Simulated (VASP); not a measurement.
A run of VASP 6.6.1 is set up as follows.

File INCAR:

```
PREC     = Accurate       # precision mode
ENCUT    = 400            # plane-wave cutoff, eV
EDIFF    = 1E-6           # SCF threshold, eV
ISMEAR   = 0              # smearing method
SIGMA    = 0.02           # smearing width, eV
LREAL    = False          # projectors in reciprocal space
LASPH    = True           # aspherical terms in the spheres
NELM     = 120            # most SCF steps
ALGO     = Normal         # electronic algorithm
ISIF     = 2              # what is computed and relaxed
LWAVE    = False          # write WAVECAR
LCHARG   = False          # write CHGCAR
LDIPOL   = True         
IDIPOL   = 3            
DIPOL    = 0.5 0.5 0.500
NBANDS   = 16             # bands
GGA_COMPAT= False        
NELMDL   = -8
```

KPOINTS

```
Automatic mesh
0
Gamma
  9 9 1
```

POSCAR

```
GaP
1.0
    3.6350000000      0.0000000000      0.0000000000
   -1.8175000000      3.1480023428      0.0000000000
    0.0000000000      0.0000000000     28.0000000000
Ga P
1 1
Direct
    0.3333333333      0.6666666667      0.5178571429
    0.6666666667      0.3333333333      0.4821428571
```

Potentials or basis: VASP PAW LDA potentials, release 64 (Ga_d, P).

Launch:

```console
$ cat potpaw_LDA.64/Ga_d/POTCAR potpaw_LDA.64/P/POTCAR > POTCAR
$ mpirun -np 1 vasp_std > vasp.out
```

Task: Estimate the band gap on the k mesh.

Result: 0.02 eV (least direct gap 0.43 eV).

Task: Predict the largest force.

Result: 2.096 eV/Å.

Forces on the atoms (eV/Å):
```
Ga   0.000  0.000 -2.096
P    0.000  0.000  2.096
```

Caveat: semilocal functionals underestimate gaps, and a narrow one can read as zero.

The LDA single point behind this (2 atoms in its input) took 60 s of wall time on one MPI rank of Intel Xeon 8481C. The host was shared with other jobs.
